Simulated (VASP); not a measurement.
A run of VASP 6.6.1 is set up as follows.

INCAR

```
SYSTEM = BN
ALGO = Normal
DIPOL = 0.5 0.5 0.500
EDIFF = 1E-6
ENCUT = 520
GGA_COMPAT = .False.
IDIPOL = 3
ISIF = 2
ISMEAR = 0
LASPH = .True.
LCHARG = .False.
LDIPOL = .True.
LREAL = .False.
LWAVE = .False.
NBANDS = 11
NELM = 120
NELMDL = -8
PREC = Accurate
SIGMA = 0.02
```

The input KPOINTS:

```
k-points
0
Gamma
  12 12 1
  0 0 0
```

File POSCAR:

```
BN
1.0
    2.3490000000      0.0000000000      0.0000000000
   -1.1745000000      2.0342936735      0.0000000000
    0.0000000000      0.0000000000     28.0000000000
B N
1 1
Direct
    0.3333333333      0.6666666667      0.5025535714
    0.6666666667      0.3333333333      0.4974464286
```

Potentials or basis: VASP PAW LDA potentials, release 64 (B, N).

Run with:

```bash
$ cat potpaw_LDA.64/B/POTCAR potpaw_LDA.64/N/POTCAR > POTCAR
$ mpirun -np 1 vasp_std > vasp.out
```

Task: Predict the band gap on the k mesh.

Result: 4.08 eV (least direct gap 4.90 eV).

Task: What does it give for the largest force?

Result: 1.888 eV/Å.

Forces on the atoms (eV/Å):
```
B    0.000  0.000 -1.888
N    0.000  0.000  1.888
```

Time and hardware: the LDA single point behind this (2 atoms in its input) needed 51 s (wall time) on one MPI rank of Intel Xeon Platinum 8488C (Sapphire Rapids). The host was shared with other jobs, which can slow a run.
